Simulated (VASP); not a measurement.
# MnAs (P6_3/mmc) in VASP: further runs

The runs below take MnAs through single point, with PBE, revPBE.

Program: VASP 6.6.1. These are calculated values, not measurements. Logs are shortened: lines on timing, memory, paths and dates and some standing lists are left out, and cuts for length are marked.

### Step 1. The cell of the first run

The structure is hexagonal, space group P6_3/mmc (No. 194). The conventional cell has a = 3.648 Å, b = 3.648 Å, c = 5.496 Å, α = 90.00°, β = 90.00°, γ = 120.00°. Within 3.3 Å of Mn (site symmetry -3m) lie 6 As at 2.51 Å and 2 Mn at 2.75 Å. As (site symmetry -6m2) has 6 Mn at 2.51 Å within 3.3 Å.

### Step 2. Single point, PBE, collinear spin, ferromagnetic start

Input file INCAR:

```
SYSTEM = MnAs
ALGO = Normal ; EDIFF = 1E-6
ENCUT = 520 ; GGA = PE
ISIF = 2 ; ISMEAR = 0
ISPIN = 2 ; LASPH = .TRUE.
LCHARG = .FALSE. ; LMAXMIX = 4
LORBIT = 11 ; LREAL = .FALSE.
LWAVE = .FALSE. ; MAGMOM = 3.5 3.5 0 0
NBANDS = 30 ; NELM = 150
PREC = Accurate ; SIGMA = 0.05
```

Input file KPOINTS:

```
k-points
0
G
  10 10 6
  0 0 0
```

Input file POSCAR:

```
MnAs
1.0
    3.6484258572      0.0000000000      0.0000000000
   -1.8242129286      3.1596294762      0.0000000000
    0.0000000000      0.0000000000      5.4961651978
Mn As
2 2
Direct
    0.0000000000      0.0000000000      0.0000000000
    0.0000000000      0.0000000000      0.5000000000
    0.3333333333      0.6666666667      0.2500000000
    0.6666666667      0.3333333333      0.7500000000
```

Potentials or basis: VASP PAW PBE potentials, release 64 (Mn_pv, As).

The run is started by

```console
cat potpaw_PBE.64/Mn_pv/POTCAR potpaw_PBE.64/As/POTCAR > POTCAR
mpirun -np 1 vasp_std > vasp.out
```

OUTCAR:

```text
SYSTEM = MnAs
   EDIFF = 1E-6
   ENCUT = 520
   GGA = PE
   ISIF = 2
   ISMEAR = 0
   ISPIN = 2
   LASPH = .TRUE.
   LORBIT = 11
   LREAL = .FALSE.
   NELM = 150
   PREC = Accurate

 ion  position               nearest neighbor table
   1  0.000  0.000  0.000-   3 2.51   4 2.51   4 2.51   3 2.51   4 2.51   3 2.51   2 2.75   2 2.75

   2  0.000  0.000  0.500-   3 2.51   4 2.51   4 2.51   3 2.51   4 2.51   3 2.51   1 2.75   1 2.75

   3  0.333  0.667  0.250-   1 2.51   2 2.51   1 2.51   2 2.51   1 2.51   2 2.51
   4  0.667  0.333  0.750-   1 2.51   2 2.51   1 2.51   2 2.51   1 2.51   2 2.51

  LATTYP: Found a hexagonal cell.
 ALAT       =     3.6484258572
 C/A-ratio  =     1.5064483733

  Lattice vectors:

 A1 = (   3.6484258572,   0.0000000000,   0.0000000000)
 A2 = (  -1.8242129286,   3.1596294762,   0.0000000000)
 A3 = (   0.0000000000,   0.0000000000,   5.4961651978)

Analysis of symmetry for initial positions (statically):
=====================================================================
 Subroutine PRICEL returns:
 Original cell was already a primitive cell.

 Routine SETGRP: Setting up the symmetry group for a
 hexagonal supercell.

 Subroutine GETGRP returns: Found 24 space group operations
 (whereof 12 operations were pure point group operations)
 out of a pool of 24 trial point group operations.

The static configuration has the point symmetry D_3d.
 The point group associated with its full space group is D_6h.

Analysis of symmetry for dynamics (positions and initial velocities):
=====================================================================
 Subroutine PRICEL returns:
 Original cell was already a primitive cell.

 Routine SETGRP: Setting up the symmetry group for a
 hexagonal supercell.

 Subroutine GETGRP returns: Found 24 space group operations
 (whereof 12 operations were pure point group operations)
 out of a pool of 24 trial point group operations.

The dynamic configuration has the point symmetry D_3d.
 The point group associated with its full space group is D_6h.

Analysis of structural, dynamic, and magnetic symmetry:
=====================================================================
 Subroutine PRICEL returns:
 Original cell was already a primitive cell.

 Routine SETGRP: Setting up the symmetry group for a
 hexagonal supercell.

 Subroutine GETGRP returns: Found 24 space group operations
 (whereof 12 operations were pure point group operations)
 out of a pool of 24 trial point group operations.

The overall configuration has the point symmetry D_3d.
 The point group associated with its full space group is D_6h.

 Subroutine INISYM returns: Found 24 space group operations
 (whereof 12 operations are pure point group operations),
 and found     1 'primitive' translations

----------------------------------------------------------------------------------------

                                     Primitive cell

  volume of cell :      63.3580

  direct lattice vectors                    reciprocal lattice vectors
     3.648425857  0.000000000  0.000000000     0.274090810  0.158246403  0.000000000
    -1.824212929  3.159629476  0.000000000     0.000000000  0.316492806  0.000000000
     0.000000000  0.000000000  5.496165198     0.000000000  0.000000000  0.181945041

  length of vectors
     3.648425857  3.648425857  5.496165198     0.316492806  0.316492806  0.181945041

  position of ions in fractional coordinates (direct lattice)
     0.000000000  0.000000000  0.000000000
     0.000000000  0.000000000  0.500000000
     0.333333333  0.666666667  0.250000000
     0.666666667  0.333333333  0.750000000

  ion indices of the primitive-cell ions
   primitive index   ion index
                 1           1
                 2           2
                 3           3
                 4           4

----------------------------------------------------------------------------------------

 KPOINTS: k-points

Automatic generation of k-mesh.
 Grid dimensions read from file:
 generate k-points for:   10   10    6

 Generating k-lattice:

  Cartesian coordinates                     Fractional coordinates (reciprocal lattice)
     0.027409081  0.015824640  0.000000000     0.100000000 -0.000000000  0.000000000
     0.000000000  0.031649281  0.000000000     0.000000000  0.100000000  0.000000000
     0.000000000  0.000000000  0.030324173     0.000000000  0.000000000  0.166666667

  Length of vectors
     0.031649281  0.031649281  0.030324173

  Shift w.r.t. Gamma in fractional coordinates (k-lattice)
     0.000000000  0.000000000  0.000000000

 Subroutine IBZKPT returns following result:
 ===========================================

 Found     56 irreducible k-points:

 Following reciprocal coordinates:
            Coordinates               Weight
  0.000000  0.000000  0.000000      1.000000
  0.100000  0.000000  0.000000      6.000000
  0.200000  0.000000  0.000000      6.000000
  0.300000  0.000000  0.000000      6.000000
  0.400000  0.000000  0.000000      6.000000
  0.500000  0.000000  0.000000      3.000000
[... 16 lines left out ...]
  0.300000  0.100000  0.166667     24.000000
  0.400000  0.100000  0.166667     24.000000
 [... further k-points ...]
   k-points           NKPTS =     56   k-points in BZ     NKDIM =     56   number of bands    NBANDS=     30
   number of dos      NEDOS =    301   number of ions     NIONS =      4
   total plane-waves  NPLWV =  32928
   dimension x,y,z NGX =    28 NGY =   28 NGZ =   42
   dimension x,y,z NGXF=    56 NGYF=   56 NGZF=   84
   ions per type =               2   2
   NGX,Y,Z   is equivalent  to a cutoff of  12.76, 12.76, 12.70 a.u.
   NGXF,Y,Z  is equivalent  to a cutoff of  25.52, 25.52, 25.41 a.u.
 SYSTEM =  MnAs
   PREC   = accura    normal or accurate (medium, high low for compatibility)
   ISTART =      0    job   : 0-new  1-cont  2-samecut
   ICHARG =      2    charge: 1-file 2-atom 10-const
   ISPIN  =      2    spin polarized calculation?
   LNONCOLLINEAR =      F non collinear calculations
   LSORBIT =      F    spin-orbit coupling
   LASPH  =      T    aspherical Exc in radial PAW
   ENCUT  =  520.0 eV  38.22 Ry    6.18 a.u.   6.78  6.78 10.22*2*pi/ulx,y,z
   NELM   =    150;   NELMIN=  2; NELMDL= -5     # of ELM steps
   EDIFF  = 0.1E-05   stopping-criterion for ELM
   LREAL  =      F    real-space projection
   EDIFFG = 0.1E-04   stopping-criterion for IOM
   NSW    =      0    number of steps for IOM
   IBRION =     -1    ionic relax: 0-MD 1-quasi-New 2-CG
   NFREE  =      0    steps in history (QN), initial steepest desc. (CG)
   ISIF   =      2    stress and relaxation
   ISYM   =      2    0-nonsym 1-usesym 2-fastsym
   POTIM  = 0.5000    time-step for ionic-motion
   TEBEG  =    0.0;   TEEND  =   0.0 temperature during run
   PSTRESS=    0.0 pullay stress
   NELECT =      36.0000    total number of electrons
   NUPDOWN=      -1.0000    fix difference up-down
   EMIN   =  10.00;   EMAX   =-10.00  energy-range for DOS
   EFERMI =   0.00;   METHOD = LEGACY
   ISMEAR =     0;   SIGMA  =   0.05  broadening in eV -4-tet -1-fermi 0-gaus
   EFERMI_NEDOS =   21; number of points for ismear=-14 and -15
   IALGO  =     38    algorithm
   IMIX   =      4    mixing-type and parameters
     AMIX     =   0.40;   BMIX     =  1.00
     AMIX_MAG =   1.60;   BMIX_MAG =  1.00
  volume/ion in A,a.u.               =      15.84       106.89
  Fermi-wavevector in a.u.,A,eV,Ry     =   1.355944  2.562363 25.015466  1.838585
  Thomas-Fermi vector in A             =   2.482989
   LORBIT       =     11    0 simple, 1 ext, 2 COOP (PROOUT), +10 PAW based schemes
   GGA     = PE    functional components
   LHFCALC =     F    Hartree Fock is set to
   AEXX    =    0.0000 exact exchange contribution
   IVDW    =     0    specifies the selected vdW correction
   LEPSILON=     F    determine dielectric tensor
   LRPA    =     F    only Hartree local field effects (RPA)
 spin polarized calculation
 Gauss-broadening in eV      SIGMA  =   0.05
  energy-cutoff  :      520.00
  volume of cell :       63.36
 maximum number of plane-waves:      1728
 NGX is ok and might be reduce to    28

 number of electron      35.9999983 magnetization       5.5937131

 Free energy of the ion-electron system (eV)
  ---------------------------------------------------
  ext. energy  EPLUGINS =         0.00000000
  ---------------------------------------------------
  free energy    TOTEN  =       -28.27508801 eV

  energy without entropy =      -28.27151177  energy(sigma->0) =      -28.27329989

 E-fermi :   7.5265     XC(G=0): -11.5081

 val. band max:        7.5264479440   @ k =   0.3000   0.2000   0.5000
 cond. band min:       7.5315387422   @ k =   0.2000   0.1000   0.3333
 fundamental gap:      0.0050907982
 Fermi energy:         7.5265110489

 spin component 1

 k-point     1 :       0.0000    0.0000    0.0000
  band No.  band energies     occupation
      1     -42.2125      1.00000
      2     -42.2125      1.00000
      3     -42.1982      1.00000
      4     -42.1982      1.00000
      5     -42.0195      1.00000
      6     -41.8772      1.00000
[... 781 lines left out ...]
     29      17.1701      0.00000
     30      18.4775      0.00000

 [... further k-points ...]

 spin component 2

 k-point     1 :       0.0000    0.0000    0.0000
  band No.  band energies     occupation
      1     -39.1398      1.00000
      2     -39.1204      1.00000
      3     -39.1204      1.00000
      4     -39.1036      1.00000
      5     -39.1035      1.00000
      6     -38.9767      1.00000
[... 781 lines left out ...]
     29      17.5055      0.00000
     30      18.7187      0.00000

 [... further k-points ...]

------------------------ aborting loop because EDIFF is reached ----------------------------------------

  FORCE on cell =-STRESS in cart. coord.  units (eV):
  Direction    XX          YY          ZZ          XY          YZ          ZX
  --------------------------------------------------------------------------------------
  -------------------------------------------------------------------------------------
  Total        0.0660165      0.0660165      0.0700128      0.0000000      0.0000000     -0.0000000
  in kB        1.6694035      1.6694035      1.7704618      0.0000000      0.0000000     -0.0000000
  external PRESSURE =       1.7030896 kB  Pullay stress =       0.0000000 kB

 VOLUME and BASIS-vectors are now :
 -----------------------------------------------------------------------------
  energy-cutoff  :      520.00
  volume of cell :       63.36
      direct lattice vectors                 reciprocal lattice vectors
     3.648425857  0.000000000  0.000000000     0.274090810  0.158246403  0.000000000
    -1.824212929  3.159629476  0.000000000     0.000000000  0.316492806  0.000000000
     0.000000000  0.000000000  5.496165198     0.000000000  0.000000000  0.181945041

 POSITION                                       TOTAL-FORCE (eV/Angst)
 -----------------------------------------------------------------------------------
      0.00000      0.00000      0.00000        -0.000000      0.000000      0.000000
      0.00000      0.00000      2.74808        -0.000000      0.000000      0.000000
     -0.00000      2.10642      1.37404        -0.000000      0.000000     -0.000000
      1.82421      1.05321      4.12212         0.000000     -0.000000     -0.000000
 -----------------------------------------------------------------------------------
    total drift:                               -0.000000      0.000000      0.000000

  FREE ENERGIE OF THE ION-ELECTRON SYSTEM (eV)
  ---------------------------------------------------
  free  energy   TOTEN  =       -28.2750880109 eV

  energy  without entropy=      -28.2715117688  energy(sigma->0) =      -28.27329989

 total charge

# of ion       s       p       d       tot
------------------------------------------
    1        0.293   6.270   5.121  11.684
    2        0.293   6.270   5.121  11.684
    3        1.215   1.538   0.063   2.815
    4        1.215   1.538   0.063   2.815
--------------------------------------------------
tot          3.015  15.616  10.367  28.998

 magnetization (x)

# of ion       s       p       d       tot
------------------------------------------
    1        0.030   0.024   2.815   2.870
    2        0.030   0.024   2.815   2.870
    3       -0.000  -0.124   0.007  -0.118
    4       -0.000  -0.124   0.007  -0.118
--------------------------------------------------
tot          0.060  -0.200   5.644   5.504
```

Wall time 87 s (1 thread of AMD EPYC 9R45 (Zen 5), shared host); peak memory 0.27 GiB.

What came out:

```yaml
Free_energy: -28.2751 eV
Pressure: 0.2 GPa
Net_moment: 5.59 μB per cell
Site_moments: Mn +2.87; As -0.12 μB
Valence_electrons_inside_the_program's_atomic_spheres: Mn 11.68; As 2.81
```

Levels at points of the mesh, in eV from the Fermi level:
Spin up:
| k point | band 18 | band 19 | band 20 | band 21 | band 22 | band 23 | band 24 | band 25 |
| --- | --- | --- | --- | --- | --- | --- | --- | --- |
| (0.00, 0.00, 0.00) | -1.57 | -0.03 | 0.62 | 0.62 | 1.81 | 3.23 | 3.23 | 3.90 |
| (0.50, 0.00, 0.00) | -1.98 | -1.90 | -1.61 | -1.40 | -0.14 | 1.48 | 3.61 | 5.06 |
| (0.00, 0.00, 0.50) | -2.43 | -0.75 | -0.75 | 2.34 | 2.34 | 2.34 | 2.34 | 5.83 |
| (0.50, 0.00, 0.50) | -2.11 | -1.76 | -1.76 | 0.67 | 0.67 | 1.73 | 1.73 | 4.51 |
Spin down:
```
           k point  band 12  band 13  band 14  band 15  band 16  band 17  band 18  band 19
(0.00, 0.00, 0.00)    -1.43    -0.40    -0.40    -0.17    -0.17     0.58     0.58     1.22
(0.50, 0.00, 0.00)    -3.36    -3.00    -2.22    -1.63     0.54     0.61     0.67     0.69
(0.00, 0.00, 0.50)    -2.26    -2.26    -2.26     0.22     0.22     0.22     0.22     0.76
(0.50, 0.00, 0.50)    -2.64    -2.46    -2.46    -0.23    -0.23     0.81     0.81     0.95
```

Caveat: the run started ferromagnetic, and an antiferromagnetic order may lie lower in energy.

### Step 3. Single point, PBE, collinear spin, ferromagnetic start

Input file INCAR:

```
ALGO     = Normal         # electronic algorithm
EDIFF    = 1E-6           # SCF threshold, eV
ENCUT    = 520            # plane-wave cutoff, eV
GGA      = PE             # functional
ISIF     = 2              # what is computed and relaxed
ISMEAR   = 0              # smearing method
ISPIN    = 2              # spin polarisation
LASPH    = True           # aspherical terms in the spheres
LCHARG   = False          # write CHGCAR
LMAXMIX  = 4              # l up to which the mixer works
LORBIT   = 11             # projections on sites
LREAL    = False          # projectors in reciprocal space
LWAVE    = False          # write WAVECAR
MAGMOM   = 0.5 0.5 0 0    # initial moments
NBANDS   = 30             # bands
NELM     = 150            # most SCF steps
PREC     = Accurate       # precision mode
SIGMA    = 0.05           # smearing width, eV
```

Input file KPOINTS:

```
k-points
0
Gamma
  10 10 6
```

POSCAR is that of step 2.

Potentials or basis: VASP PAW PBE potentials, release 64 (Mn_pv, As).

The run is started by

```console
cat potpaw_PBE.64/Mn_pv/POTCAR potpaw_PBE.64/As/POTCAR > POTCAR
mpirun -np 1 vasp_std > vasp.out
```

Wall time 2.2 min (1 thread of AMD EPYC 9R45 (Zen 5), shared host); peak memory 0.27 GiB.

It converged, with:

```
Free energy                                           : -28.2751 eV
Pressure                                              : 0.2 GPa
Net moment                                            : 5.59 μB per cell
Site moments                                          : Mn +2.87; As -0.12 μB
Valence electrons inside the program's atomic spheres : Mn 11.68; As 2.82
```

Levels at points of the mesh, in eV from the Fermi level:
Spin up:
```tsv
k point	band 19	band 20	band 21	band 22	band 23	band 24
(0.00, 0.00, 0.00)	-0.03	0.62	0.62	1.81	3.23	3.23
(0.50, 0.00, 0.00)	-1.90	-1.61	-1.40	-0.14	1.48	3.61
(0.00, 0.00, 0.50)	-0.75	-0.75	2.34	2.34	2.34	2.34
(0.50, 0.00, 0.50)	-1.76	-1.76	0.67	0.67	1.73	1.73
```
Spin down:
```
           k point  band 12  band 13  band 14  band 15  band 16  band 17  band 18  band 19
(0.00, 0.00, 0.00)    -1.43    -0.40    -0.40    -0.17    -0.17     0.58     0.58     1.22
(0.50, 0.00, 0.00)    -3.36    -3.00    -2.22    -1.62     0.54     0.61     0.67     0.69
(0.00, 0.00, 0.50)    -2.26    -2.26    -2.26     0.22     0.22     0.22     0.22     0.76
(0.50, 0.00, 0.50)    -2.64    -2.46    -2.46    -0.23    -0.23     0.81     0.81     0.95
```

Caveat: the run started ferromagnetic, and an antiferromagnetic order may lie lower in energy.

[end of part 1 of 2]
